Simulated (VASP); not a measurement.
# Ni (Im-3m) in VASP: settings compared, part 2 of 2

VASP 6.6.1. The steps go on from the part before.

## (3) Vibrations by perturbation theory, PBEsol, collinear spin, ferromagnetic start

Contents of INCAR:

```
SYSTEM = Ni
ALGO     = Fast           ! electronic algorithm
EDIFF    = 1E-8           ! SCF threshold, eV
ENCUT    = 520            ! plane-wave cutoff, eV
GGA      = PS             ! functional
IBRION   = 8              ! ionic algorithm
ISIF     = 2              ! what is computed and relaxed
ISMEAR   = -1             ! smearing method
ISPIN    = 2              ! spin polarisation
LASPH    = .TRUE.         ! aspherical terms in the spheres
LCHARG   = .TRUE.         ! write CHGCAR
LMAXMIX  = 4              ! l up to which the mixer works
LORBIT   = 11             ! projections on sites
LREAL    = .FALSE.        ! projectors in reciprocal space
LWAVE    = .FALSE.        ! write WAVECAR
MAGMOM   = 1              ! initial moments
NELM     = 150            ! most SCF steps
NSW      = 1              ! ionic steps
PREC     = Accurate       ! precision mode
SIGMA    = 0.05           ! smearing width, eV
```

Contents of KPOINTS:

```
k-points
0
G
  10 10 10
  0 0 0
```

Contents of POSCAR:

```
Ni
1.0
   -1.3837154700      1.3837154700      1.3837154700
    1.3837154700     -1.3837154700      1.3837154700
    1.3837154700      1.3837154700     -1.3837154700
Ni
1
Direct
    0.0000000000      0.0000000000      0.0000000000
```

Potentials or basis: VASP PAW PBE potentials, release 64 (Ni).

Started as:

```bash
$ cat potpaw_PBE.64/Ni/POTCAR > POTCAR
$ mpirun -np 1 vasp_std > vasp.out
```

OUTCAR:

```text
SYSTEM = Ni
   EDIFF = 1E-8
   ENCUT = 520
   GGA = PS
   IBRION = 8
   ISIF = 2
   ISMEAR = -1
   ISPIN = 2
   LASPH = .TRUE.
   LORBIT = 11
   LREAL = .FALSE.
   NELM = 150
   NSW = 1
   PREC = Accurate

 ion  position               nearest neighbor table
   1  0.000  0.000  0.000-

  LATTYP: Found a body centered cubic cell.
 ALAT       =     2.7674309400

  Lattice vectors:

 A1 = (  -1.3837154700,   1.3837154700,   1.3837154700)
 A2 = (   1.3837154700,  -1.3837154700,   1.3837154700)
 A3 = (   1.3837154700,   1.3837154700,  -1.3837154700)

Analysis of symmetry for initial positions (statically):
=====================================================================
 Subroutine PRICEL returns:
 Original cell was already a primitive cell.

 Routine SETGRP: Setting up the symmetry group for a
 body centered cubic supercell.

 Subroutine GETGRP returns: Found 48 space group operations
 (whereof 48 operations were pure point group operations)
 out of a pool of 48 trial point group operations.

The static configuration has the point symmetry O_h .

Analysis of symmetry for dynamics (positions and initial velocities):
=====================================================================
 Subroutine PRICEL returns:
 Original cell was already a primitive cell.

 Routine SETGRP: Setting up the symmetry group for a
 body centered cubic supercell.

 Subroutine GETGRP returns: Found 48 space group operations
 (whereof 48 operations were pure point group operations)
 out of a pool of 48 trial point group operations.

[... 822 lines left out ...]
 -----------------------------------------------------------------------------------
      0.00000      0.00000      0.00000         0.000000     -0.000000      0.000000
 -----------------------------------------------------------------------------------
    total drift:                                0.000000     -0.000000      0.000000

  FREE ENERGIE OF THE ION-ELECTRON SYSTEM (eV)
  ---------------------------------------------------
  free  energy   TOTEN  =        -6.0363468775 eV

  energy  without entropy=       -6.0200898498  energy(sigma->0) =       -6.02821836

[... ionic steps 2 to 3 ...]

--------------------------------------- Ionic step        4  -------------------------------------------

 Free energy of the ion-electron system (eV)
  ---------------------------------------------------
  ---------------------------------------------------
  free energy    TOTEN  =        -0.17329313 eV

  energy without entropy =       -0.17329313

------------------------ aborting loop because EDIFF is reached ----------------------------------------

 INTERNAL STRAIN TENSOR  FOR ION    1  DIRECTION 1   (eV/Angst):
 -----------------------------------------------------------------------------
     0.00493  0.00000  0.00000
     0.00000  0.00010  0.00000
    -0.00000  0.00000  0.00010

 INTERNAL STRAIN TENSOR FOR ION    1 for displacements in x,y,z  (eV/Angst):
          X           Y           Z          XY          YZ          ZX
  --------------------------------------------------------------------------------
  x     0.00000     0.00000     0.00000     0.00000     0.00000     0.00000
  y     0.00000     0.00000     0.00000     0.00000     0.00000     0.00000
  z     0.00000     0.00000     0.00000     0.00000     0.00000     0.00000

 SECOND DERIVATIVES (NOT SYMMETRIZED)
 ------------------------------------
               1X          1Y          1Z
  1X    -0.048237    0.000000    0.000000
  1Y     0.000000   -0.048237    0.000000
  1Z     0.000000    0.000000   -0.048237

 Eigenvectors and eigenvalues of the dynamical matrix
 ----------------------------------------------------

   1 f  =    0.448188 THz     2.816049 2PiTHz   14.949946 cm-1     1.853556 meV
             X         Y         Z           dx          dy          dz
      0.000000  0.000000  0.000000     1.000000    0.000000    0.000000

   2 f  =    0.448188 THz     2.816049 2PiTHz   14.949946 cm-1     1.853556 meV
             X         Y         Z           dx          dy          dz
      0.000000  0.000000  0.000000     0.000000    1.000000    0.000000

   3 f  =    0.448188 THz     2.816049 2PiTHz   14.949946 cm-1     1.853556 meV
             X         Y         Z           dx          dy          dz
      0.000000  0.000000  0.000000     0.000000    0.000000    1.000000

--------------------------------------------------------------------------------------------------------

 ELASTIC MODULI CONTR FROM IONIC RELAXATION (kBar)
 Direction    XX          YY          ZZ          XY          YZ          ZX
 --------------------------------------------------------------------------------
 XX           0.0000      0.0000      0.0000      0.0000      0.0000      0.0000
 YY           0.0000      0.0000      0.0000      0.0000      0.0000      0.0000
 ZZ           0.0000      0.0000      0.0000      0.0000      0.0000      0.0000
 XY           0.0000      0.0000      0.0000      0.0000      0.0000      0.0000
 YZ           0.0000      0.0000      0.0000      0.0000      0.0000      0.0000
 ZX           0.0000      0.0000      0.0000      0.0000      0.0000      0.0000
 --------------------------------------------------------------------------------

 total charge

# of ion       s       p       d       tot
------------------------------------------
    1        0.504   0.514   8.348   9.367

 magnetization (x)

# of ion       s       p       d       tot
------------------------------------------
    1       -0.005  -0.014   0.433   0.414
```

stdout:

```text
POSCAR found type information on POSCAR Ni
 POSCAR found :  1 types and       1 ions
 scaLAPACK will be used
 -----------------------------------------------------------------------------
|                                                                             |
|                                                                             |
|     You enforced a specific xc type in the INCAR file but a different       |
|     I HOPE YOU KNOW WHAT YOU ARE DOING!                                     |
|                                                                             |
 -----------------------------------------------------------------------------

 LDA part: xc-table for (Slater+PW92), standard interpolation
 POSCAR, INCAR and KPOINTS ok, starting setup
 FFT: planning ... GRIDC
 FFT: planning ... GRID_SOFT
 FFT: planning ... GRID
 WAVECAR not read
 entering main loop
 Linear response reoptimize wavefunctions to high precision
 Linear response DOF=           1
 Linear response progress:
 first order change of Fermi-energy  -0.67937E-03
 force on displaced ion       1 direction 1 :  -0.048   0.000   0.000
 Linear response finished
```

Run time: 44 s. Hardware: 1 thread of AMD EPYC 9R45 (Zen 5), shared host; peak memory 0.13 GiB.

What came out:

```
Net moment                                            : 0.41 μB per cell
Site moments                                          : Ni +0.41 μB
Valence electrons inside the program's atomic spheres : Ni 9.37
```

Caveat: the PAW data sets were made with another functional, which shifts forces and pressure a little.

## (4) Elastic constants, PBE, collinear spin, ferromagnetic start

Contents of INCAR:

```
SYSTEM = Ni
PREC = Accurate ; ENCUT = 600
EDIFF = 1E-8 ; ISMEAR = -1
SIGMA = 0.05 ; LREAL = .False.
LASPH = .True. ; NELM = 150
ALGO = Fast ; ISIF = 3
LWAVE = .False. ; LCHARG = .False.
ISPIN = 2 ; MAGMOM = 1
LORBIT = 11 ; LMAXMIX = 4
GGA = PE ; IBRION = 6
NFREE = 2 ; POTIM = 0.015
NSW = 1
```

Contents of KPOINTS:

```
Automatic mesh
0
Gamma
  10 10 10
  0 0 0
```

POSCAR is that of step 3.

Started as:

```bash
$ cat potpaw_PBE.64/Ni/POTCAR > POTCAR
$ mpirun -np 1 vasp_std > vasp.out
```

Run time: 6.4 min. Hardware: 1 thread of AMD EPYC 9R45 (Zen 5), shared host; peak memory 0.21 GiB.

The run converged. Its results:

* Net moment: 0.45 μB per cell
* Site moments: Ni +0.45 μB
* Valence electrons inside the program's atomic spheres: Ni 9.36
* Elastic constants C11, C12, C44: 145, 229, 163 GPa
* Voigt bulk modulus: 201 GPa

Elastic tensor in Voigt notation (GPa, in the Cartesian axes of the cell as first typed):
```
145 229 229   0   0   0
229 145 229   0   0   0
229 229 145   0   0   0
  0   0   0 163   0   0
  0   0   0   0 163   0
  0   0   0   0   0 163
```

Clamped-ion elastic tensor (GPa):
```
145 229 229   0   0   0
229 145 229   0   0   0
229 229 145   0   0   0
  0   0   0 163   0   0
  0   0   0   0 163   0
  0   0   0   0   0 163
```

Note on the elastic constants: the cell is under a pressure of 7.0 GPa, the mean of the first three numbers on OUTCAR's first "in kB" line. VASP's IBRION = 6 tables leave the pressure out of the nine constants of the upper-left block (C11, C12, …, C33). This is a convention, and it matters only for a stressed cell: the moduli and the test of stability need the slopes of stress against strain, which include it. So 7.0 GPa was added to those nine, and the others, such as C44, are unchanged. That makes C11 145 GPa in place of 138, and the Voigt bulk modulus 201 GPa in place of 194.

Caveat: the cell is under stress, which shifts elastic constants; the elastic tensor has a negative eigenvalue, so either the cell is unstable as it stands or the mesh is too thin.

## (5) Elastic constants, PBEsol, collinear spin, ferromagnetic start

Contents of INCAR:

```
SYSTEM = Ni
  ALGO = Normal
  EDIFF = 1E-8
  ENCUT = 600
  GGA = PS
  IBRION = 6
  ISIF = 3
  ISMEAR = -1
  ISPIN = 2
  LASPH = .TRUE.
  LCHARG = .FALSE.
  LMAXMIX = 4
  LORBIT = 11
  LREAL = .FALSE.
  LWAVE = .FALSE.
  MAGMOM = 1
  NBANDS = 15
  NELM = 150
  NFREE = 2
  NSW = 1
  POTIM = 0.015
  PREC = Accurate
  SIGMA = 0.05
```

Contents of KPOINTS:

```
k-points
0
G
  12 12 12
  0 0 0
```

POSCAR is that of step 4.

Started as:

```bash
$ cat potpaw_PBE.64/Ni/POTCAR > POTCAR
$ mpirun -np 1 vasp_std > vasp.out
```

Wall time 57 min (1 thread of AMD EPYC, shared host); peak memory 0.33 GiB.

It converged, with:

| Property | Result |
| --- | --- |
| Net moment | 0.45 μB per cell |
| Site moments | Ni +0.45 μB |
| Valence electrons inside the program's atomic spheres | Ni 9.37 |
| Elastic constants C11, C12, C44 | 163, 224, 164 GPa |
| Voigt bulk modulus | 204 GPa |

Elastic tensor in Voigt notation (GPa, in the Cartesian axes of the cell as first typed):
```
163 224 224   0   0   0
224 163 224   0   0   0
224 224 163   0   0   0
  0   0   0 164   0   0
  0   0   0   0 164   0
  0   0   0   0   0 164
```

Clamped-ion elastic tensor (GPa):
```
163 224 224   0   0   0
224 163 224   0   0   0
224 224 163   0   0   0
  0   0   0 164   0   0
  0   0   0   0 164   0
  0   0   0   0   0 164
```

Note on the elastic constants: here the cell is under a tension of 3.3 GPa (a pressure of −3.3 GPa), so 3.3 GPa was taken from the nine constants of the upper-left block (C11, C12, …, C33). That makes C11 163 GPa in place of 166, and the Voigt bulk modulus 204 GPa in place of 207.

Caveat: the cell is under stress, which shifts elastic constants; the elastic tensor has a negative eigenvalue, so either the cell is unstable as it stands or the mesh is too thin; the PAW data sets were made with another functional, which shifts forces and pressure a little.

## (6) Summary

```tsv
task	level	k mesh	cutoff (eV)	ions in elastic constants	moment (μB)
vibrations by perturbation theory	PBE	10 × 10 × 10	520	-	0.45
vibrations by perturbation theory	PBEsol	10 × 10 × 10	520	-	0.41
elastic constants	PBE	10 × 10 × 10	600	relaxed	0.45
elastic constants	PBEsol	12 × 12 × 12	600	relaxed	0.45
```

Alike in all rows: potentials or basis VASP PAW PBE potentials, release 64 (Ni); spin collinear, ferromagnetic start; cell as given; smearing fermi-dirac 0.05 eV.

Caveats: the PAW data sets were made with another functional, which shifts forces and pressure a little (some runs); the cell is under stress, which shifts elastic constants (some runs); the elastic tensor has a negative eigenvalue, so either the cell is unstable as it stands or the mesh is too thin (some runs).

Absolute energies hang on the potentials; compare differences alone.
